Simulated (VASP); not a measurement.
**CsSnI3: single point with HSE06**

CsSnI3:

```xyz
40
Lattice="12.3145 0.0000 0.0000 0.0000 12.3145 0.0000 0.0000 0.0000 12.3145" Properties=species:S:1:pos:R:3 pbc="T T T"
Cs    0.0000    0.0000    0.0000
Cs    0.0000    0.0000    6.1572
Cs    0.0000    6.1572    0.0000
Cs    0.0000    6.1572    6.1572
Cs    6.1572    0.0000    0.0000
Cs    6.1572    0.0000    6.1572
Cs    6.1572    6.1572    0.0000
Cs    6.1572    6.1572    6.1572
Sn    3.0786    3.0786    3.0786
Sn    3.0786    3.0786    9.2358
Sn    3.0786    9.2358    3.0786
Sn    3.0786    9.2358    9.2358
Sn    9.2358    3.0786    3.0786
Sn    9.2358    3.0786    9.2358
Sn    9.2358    9.2358    3.0786
Sn    9.2358    9.2358    9.2358
I     3.0786    3.0786    0.0000
I     3.0786    3.0786    6.1572
I     3.0786    9.2358    0.0000
I     3.0786    9.2358    6.1572
I     9.2358    3.0786    0.0000
I     9.2358    3.0786    6.1572
I     9.2358    9.2358    0.0000
I     9.2358    9.2358    6.1572
I     0.0000    3.0786    3.0786
I     0.0000    3.0786    9.2358
I     0.0000    9.2358    3.0786
I     0.0000    9.2358    9.2358
I     6.1572    3.0786    3.0786
I     6.1572    3.0786    9.2358
I     6.1572    9.2358    3.0786
I     6.1572    9.2358    9.2358
I     3.0786    0.0000    3.0786
I     3.0786    0.0000    9.2358
I     3.0786    6.1572    3.0786
I     3.0786    6.1572    9.2358
I     9.2358    0.0000    3.0786
I     9.2358    0.0000    9.2358
I     9.2358    6.1572    3.0786
I     9.2358    6.1572    9.2358
```

| Property | Result |
| --- | --- |
| Program | VASP 6.6.1 |
| Task | single point |
| Functional | HSE06 |
| Potentials or basis | VASP PAW PBE potentials, release 64 (Cs_sv, Sn_d, I) |
| Cutoff | 400 eV |
| k mesh | 1 × 1 × 1, shifted |
| Occupations | fermi-dirac, width 0.05 eV |
| Spin | no spin polarisation |

- Pressure: 0.4 GPa
- Band gap on the k mesh: 2.80 eV

Levels at points of the mesh, in eV from the valence-band top:
```tsv
k point	band 173	band 174	band 175	band 176	band 177	band 178	band 179	band 180
(0.25, 0.25, 0.25)	-0.34	-0.34	-0.34	0.00	2.80	2.80	3.07	3.07
```

Wall time 16 min on 4 MPI ranks on Intel(R) Xeon(R) Platinum 8488C (Sapphire Rapids) (shared host), peak memory 0.88 GiB a rank.

Caveat: the PAW data sets were made with another functional, which shifts forces and pressure a little; spin-orbit coupling is left out, which moves the levels of the heavy elements; a shifted mesh leaves out Γ, where band edges can lie. A k mesh can miss the band edges.
